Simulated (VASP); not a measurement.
# SiC5 (Cmmm) in VASP: single point with PBE

Aim: the single point of SiC5 with PBE.

Program: VASP 6.6.1. These are calculated values, not measurements. Logs are shortened: lines on timing, memory, paths and dates and some standing lists are left out, and cuts for length are marked.

## 1. The cell of the first run

The structure is orthorhombic, space group Cmmm (No. 65). The conventional cell has a = 4.789 Å, b = 5.859 Å, c = 4.344 Å, α = 90.00°, β = 90.00°, γ = 90.00°. Within 2.9 Å of Si (site symmetry mmm) lie 10 C at 2.17 to 2.88 Å. C (site symmetry 2/m) has 4 C at 1.41 to 1.89 Å within 1.9 Å. C (site symmetry m2m) has 3 C at 1.41 to 1.42 Å within 1.9 Å. Within 2.5 Å of C (site symmetry mmm) lie 10 C at 1.89 to 2.50 Å and 2 Si at 2.17 Å.

The cell was generated, and may not be a known phase.

## 2. Single point, PBE

INCAR

```
SYSTEM = SiC5
ALGO = Normal ; EDIFF = 1E-6
ENCUT = 600 ; GGA = PE
GGA_COMPAT = .False. ; ISIF = 2
ISMEAR = 0 ; LASPH = .True.
LCHARG = .False. ; LREAL = .False.
LWAVE = .False. ; NBANDS = 21
NELM = 120 ; PREC = Accurate
SIGMA = 0.2
```

KPOINTS

```
k-points
0
Gamma
  4 4 3
  0 0 0
```

POSCAR

```
SiC5
1.0
    2.3946019619     -2.9294798724      0.0000000000
    2.3946019619      2.9294798724      0.0000000000
    0.0000000000      0.0000000000      4.3438363932
Si C
1 5
Direct
    0.5000000000      0.5000000000      0.0000000000
    0.0000000000      0.5000000000      0.5000000000
    0.5000000000      0.0000000000      0.5000000000
    0.1215914982      0.8784085018      0.5000000000
    0.8784085018      0.1215914982      0.5000000000
    0.5000000000      0.5000000000      0.5000000000
```

Potentials or basis: VASP PAW PBE potentials, release 64 (Si, C).

The run is started by

```sh
> cat potpaw_PBE.64/Si/POTCAR potpaw_PBE.64/C/POTCAR > POTCAR
> mpirun -np 1 vasp_std > vasp.out
```

OUTCAR:

```text
SYSTEM = SiC5
   EDIFF = 1E-6
   ENCUT = 600
   GGA = PE
   ISIF = 2
   ISMEAR = 0
   LASPH = .True.
   LREAL = .False.
   NELM = 120
   PREC = Accurate

 ion  position               nearest neighbor table
   1  0.500  0.500  0.000-   6 2.17   6 2.17
   2  0.000  0.500  0.500-   4 1.41   5 1.41   6 1.89   6 1.89
   3  0.500  0.000  0.500-   4 1.41   5 1.41   6 1.89   6 1.89
   4  0.122  0.878  0.500-   2 1.41   3 1.41   5 1.42
   5  0.878  0.122  0.500-   2 1.41   3 1.41   4 1.42
   6  0.500  0.500  0.500-   2 1.89   3 1.89   3 1.89   2 1.89   1 2.17   1 2.17

  LATTYP: Found a base centered orthorhombic cell.
 ALAT       =     4.7892039238
 B/A-ratio  =     1.2233681919
 C/A-ratio  =     0.9070059372

  Lattice vectors:

 A1 = (   2.3946019619,  -2.9294798724,   0.0000000000)
 A2 = (   2.3946019619,   2.9294798724,   0.0000000000)
 A3 = (   0.0000000000,   0.0000000000,   4.3438363932)

Analysis of symmetry for initial positions (statically):
=====================================================================
 Subroutine PRICEL returns:
 Original cell was already a primitive cell.

 Routine SETGRP: Setting up the symmetry group for a
 base centered orthorhombic supercell.

 Subroutine GETGRP returns: Found  8 space group operations
 (whereof  8 operations were pure point group operations)
 out of a pool of  8 trial point group operations.

The static configuration has the point symmetry D_2h.

Analysis of symmetry for dynamics (positions and initial velocities):
=====================================================================
 Subroutine PRICEL returns:
 Original cell was already a primitive cell.

 Routine SETGRP: Setting up the symmetry group for a
 base centered orthorhombic supercell.

 Subroutine GETGRP returns: Found  8 space group operations
 (whereof  8 operations were pure point group operations)
 out of a pool of  8 trial point group operations.

The dynamic configuration has the point symmetry D_2h.

 Subroutine INISYM returns: Found  8 space group operations
 (whereof  8 operations are pure point group operations),
 and found     1 'primitive' translations

----------------------------------------------------------------------------------------

                                     Primitive cell

  volume of cell :      60.9435

  direct lattice vectors                    reciprocal lattice vectors
     2.394601962 -2.929479872  0.000000000     0.208802969 -0.170678763  0.000000000
     2.394601962  2.929479872  0.000000000     0.208802969  0.170678763  0.000000000
     0.000000000  0.000000000  4.343836393     0.000000000  0.000000000  0.230211249

  length of vectors
     3.783645184  3.783645184  4.343836393     0.269684853  0.269684853  0.230211249

  position of ions in fractional coordinates (direct lattice)
     0.500000000  0.500000000  0.000000000
     1.000000000  0.500000000  0.500000000
     0.500000000  1.000000000  0.500000000
     0.121591498  0.878408502  0.500000000
     0.878408502  0.121591498  0.500000000
     0.500000000  0.500000000  0.500000000

  ion indices of the primitive-cell ions
   primitive index   ion index
                 1           1
                 2           2
                 3           3
                 4           4
                 5           5
                 6           6

----------------------------------------------------------------------------------------

 KPOINTS: k-points

Automatic generation of k-mesh.
 Grid dimensions read from file:
 generate k-points for:    4    4    3

 Generating k-lattice:

  Cartesian coordinates                     Fractional coordinates (reciprocal lattice)
     0.052200742 -0.042669691  0.000000000     0.250000000 -0.000000000  0.000000000
     0.052200742  0.042669691  0.000000000    -0.000000000  0.250000000  0.000000000
     0.000000000  0.000000000  0.076737083     0.000000000  0.000000000  0.333333333

  Length of vectors
     0.067421213  0.067421213  0.076737083

  Shift w.r.t. Gamma in fractional coordinates (k-lattice)
     0.000000000  0.000000000  0.000000000

 Subroutine IBZKPT returns following result:
 ===========================================

 Found     14 irreducible k-points:

 Following reciprocal coordinates:
            Coordinates               Weight
  0.000000  0.000000  0.000000      1.000000
  0.250000  0.000000  0.000000      4.000000
  0.500000  0.000000  0.000000      2.000000
  0.250000  0.250000  0.000000      2.000000
  0.500000  0.250000  0.000000      4.000000
 -0.250000  0.250000  0.000000      2.000000
  0.500000  0.500000  0.000000      1.000000
  0.000000  0.000000  0.333333      2.000000
  0.250000  0.000000  0.333333      8.000000
  0.500000  0.000000  0.333333      4.000000
  0.250000  0.250000  0.333333      4.000000
  0.500000  0.250000  0.333333      8.000000
 -0.250000  0.250000  0.333333      4.000000
  0.500000  0.500000  0.333333      2.000000
   k-points           NKPTS =     14   k-points in BZ     NKDIM =     14   number of bands    NBANDS=     21
   number of dos      NEDOS =    301   number of ions     NIONS =      6
   total plane-waves  NPLWV =  32400
   dimension x,y,z NGX =    30 NGY =   30 NGZ =   36
   dimension x,y,z NGXF=    60 NGYF=   60 NGZF=   72
   ions per type =               1   5
   NGX,Y,Z   is equivalent  to a cutoff of  13.18, 13.18, 13.78 a.u.
   NGXF,Y,Z  is equivalent  to a cutoff of  26.36, 26.36, 27.56 a.u.
 SYSTEM =  SiC5
   PREC   = accura    normal or accurate (medium, high low for compatibility)
   ISTART =      0    job   : 0-new  1-cont  2-samecut
   ICHARG =      2    charge: 1-file 2-atom 10-const
   ISPIN  =      1    spin polarized calculation?
   LNONCOLLINEAR =      F non collinear calculations
   LSORBIT =      F    spin-orbit coupling
   LASPH  =      T    aspherical Exc in radial PAW
   ENCUT  =  600.0 eV  44.10 Ry    6.64 a.u.   7.56  7.56  8.68*2*pi/ulx,y,z
   NELM   =    120;   NELMIN=  2; NELMDL= -5     # of ELM steps
   EDIFF  = 0.1E-05   stopping-criterion for ELM
   LREAL  =      F    real-space projection
   EDIFFG = 0.1E-04   stopping-criterion for IOM
   NSW    =      0    number of steps for IOM
   IBRION =     -1    ionic relax: 0-MD 1-quasi-New 2-CG
   NFREE  =      0    steps in history (QN), initial steepest desc. (CG)
   ISIF   =      2    stress and relaxation
   ISYM   =      2    0-nonsym 1-usesym 2-fastsym
   POTIM  = 0.5000    time-step for ionic-motion
   TEBEG  =    0.0;   TEEND  =   0.0 temperature during run
   PSTRESS=    0.0 pullay stress
   NELECT =      24.0000    total number of electrons
   NUPDOWN=      -1.0000    fix difference up-down
   EMIN   =  10.00;   EMAX   =-10.00  energy-range for DOS
   EFERMI =   0.00;   METHOD = LEGACY
   ISMEAR =     0;   SIGMA  =   0.20  broadening in eV -4-tet -1-fermi 0-gaus
   EFERMI_NEDOS =   21; number of points for ismear=-14 and -15
   IALGO  =     38    algorithm
   IMIX   =      4    mixing-type and parameters
     AMIX     =   0.40;   BMIX     =  1.00
     AMIX_MAG =   1.60;   BMIX_MAG =  1.00
  volume/ion in A,a.u.               =      10.16        68.54
  Fermi-wavevector in a.u.,A,eV,Ry     =   1.199967  2.267610 19.591327  1.439922
  Thomas-Fermi vector in A             =   2.335816
   LORBIT       =      0    0 simple, 1 ext, 2 COOP (PROOUT), +10 PAW based schemes
   GGA     = PE    functional components
   LHFCALC =     F    Hartree Fock is set to
   AEXX    =    0.0000 exact exchange contribution
   IVDW    =     0    specifies the selected vdW correction
   LEPSILON=     F    determine dielectric tensor
   LRPA    =     F    only Hartree local field effects (RPA)
 non-spin polarized calculation
 Gauss-broadening in eV      SIGMA  =   0.20
  energy-cutoff  :      600.00
  volume of cell :       60.94
 maximum number of plane-waves:      2058
   NGX = 15   NGY = 15   NGZ = 17

 number of electron      24.0000001 magnetization

 Free energy of the ion-electron system (eV)
  ---------------------------------------------------
  ext. energy  EPLUGINS =         0.00000000
  ---------------------------------------------------
  free energy    TOTEN  =       -41.61567922 eV

  energy without entropy =      -41.60373394  energy(sigma->0) =      -41.60970658

 E-fermi :   6.0052     XC(G=0): -10.6526

 val. band max:        5.7619039376   @ k =   0.5000   0.5000   0.0000
 cond. band min:       6.1166344744   @ k =   0.5000   0.0000   0.3333
 fundamental gap:      0.3547305368
 Fermi energy:         6.0051973168

 k-point     1 :       0.0000    0.0000    0.0000
  band No.  band energies     occupation
      1     -13.6276      2.00000
      2      -7.6187      2.00000
      3      -5.7858      2.00000
      4      -5.3934      2.00000
      5      -4.3578      2.00000
      6      -2.3763      2.00000
[... 13 lines left out ...]
     20      13.9727      0.00000
     21      15.3295      0.00000

 k-point     2 :       0.2500    0.0000    0.0000
  band No.  band energies     occupation
      1     -13.1476      2.00000
      2      -9.3650      2.00000
      3      -5.8553      2.00000
      4      -5.1289      2.00000
      5      -2.9726      2.00000
      6      -2.3172      2.00000
[... 13 lines left out ...]
     20      14.9900      0.00000
     21      15.2382      0.00000

 k-point     3 :       0.5000    0.0000    0.0000
  band No.  band energies     occupation
      1     -12.0660      2.00000
      2     -11.2279      2.00000
      3      -5.4437      2.00000
      4      -5.3053      2.00000
      5      -2.9179      2.00000
      6      -2.1925      2.00000
[... 13 lines left out ...]
     20      14.8643      0.00000
     21      15.1396      0.00000
[... 217 lines left out ...]
 k-point    13 :      -0.2500    0.2500    0.3333
  band No.  band energies     occupation
      1     -12.7971      2.00000
      2      -8.9852      2.00000
      3      -7.3561      2.00000
      4      -5.5537      2.00000
      5      -3.2782      2.00000
      6      -2.5904      2.00000
[... 13 lines left out ...]
     20      14.1139      0.00000
     21      14.6295      0.00000

 k-point    14 :       0.5000    0.5000    0.3333
  band No.  band energies     occupation
      1     -11.0232      2.00000
      2     -10.5293      2.00000
      3      -8.1150      2.00000
      4      -7.9308      2.00000
      5      -1.4260      2.00000
      6      -0.6566      2.00000
[... 13 lines left out ...]
     20      13.6892      0.00000
     21      14.4743      0.00000

------------------------ aborting loop because EDIFF is reached ----------------------------------------

  FORCE on cell =-STRESS in cart. coord.  units (eV):
  Direction    XX          YY          ZZ          XY          YZ          ZX
  --------------------------------------------------------------------------------------
  -------------------------------------------------------------------------------------
  Total       -0.0919385     -0.0786803     -0.1738482     -0.0000000      0.0000000      0.0000000
  in kB       -2.4170235     -2.0684696     -4.5703934     -0.0000000      0.0000000      0.0000000
  external PRESSURE =      -3.0186288 kB  Pullay stress =       0.0000000 kB

 VOLUME and BASIS-vectors are now :
 -----------------------------------------------------------------------------
  energy-cutoff  :      600.00
  volume of cell :       60.94
      direct lattice vectors                 reciprocal lattice vectors
     2.394601962 -2.929479872  0.000000000     0.208802969 -0.170678763  0.000000000
     2.394601962  2.929479872  0.000000000     0.208802969  0.170678763  0.000000000
     0.000000000  0.000000000  4.343836393     0.000000000  0.000000000  0.230211249

 POSITION                                       TOTAL-FORCE (eV/Angst)
 -----------------------------------------------------------------------------------
      2.39460      0.00000      0.00000        -0.000000     -0.000000      0.000000
      1.19730      1.46474      2.17192        -0.000000     -0.000000      0.000000
      1.19730     -1.46474      2.17192         0.000000     -0.000000      0.000000
      2.39460      2.21708      2.17192        -0.000000     -0.009444     -0.000000
      2.39460     -2.21708      2.17192        -0.000000      0.009444      0.000000
      2.39460      0.00000      2.17192         0.000000     -0.000000      0.000000
 -----------------------------------------------------------------------------------
    total drift:                                0.000000      0.000000      0.000000

  FREE ENERGIE OF THE ION-ELECTRON SYSTEM (eV)
  ---------------------------------------------------
  free  energy   TOTEN  =       -41.6156792230 eV

  energy  without entropy=      -41.6037339374  energy(sigma->0) =      -41.60970658
```

Wall time 17 s (1 thread of Intel Xeon 8481C, shared host); peak memory 0.18 GiB.

What came out:

| Item | Value |
| --- | --- |
| Free energy | -41.6157 eV |
| Pressure | -0.3 GPa |
| Largest force | 0.009 eV/Å |
| Band gap on the k mesh | zero (bands 12 and 13 overlap by 0.94 eV) |

Forces in eV/Å, atoms in the order of the input:
```
Si   0.000  0.000  0.000
C    0.000  0.000  0.000
C    0.000  0.000  0.000
C    0.000 -0.009  0.000
C    0.000  0.009  0.000
C    0.000  0.000  0.000
```

Levels at points of the mesh, in eV from the Fermi level:
```
           k point  band 10  band 11  band 12  band 13  band 14  band 15
(0.00, 0.00, 0.00)    -4.09    -2.31    -0.37     1.31     2.63     2.84
(0.50, 0.00, 0.00)    -4.54    -1.20    -1.16     1.16     1.47     2.10
(0.50, 0.50, 0.00)    -3.66    -1.57    -1.04    -0.24     0.70     0.90
```

Caveat: the k points lie up to 0.48 Å⁻¹ apart, too coarse for converged energies and pressures of a metal.

The gap in the log of VASP goes by the Fermi energy; the results here count the filled bands.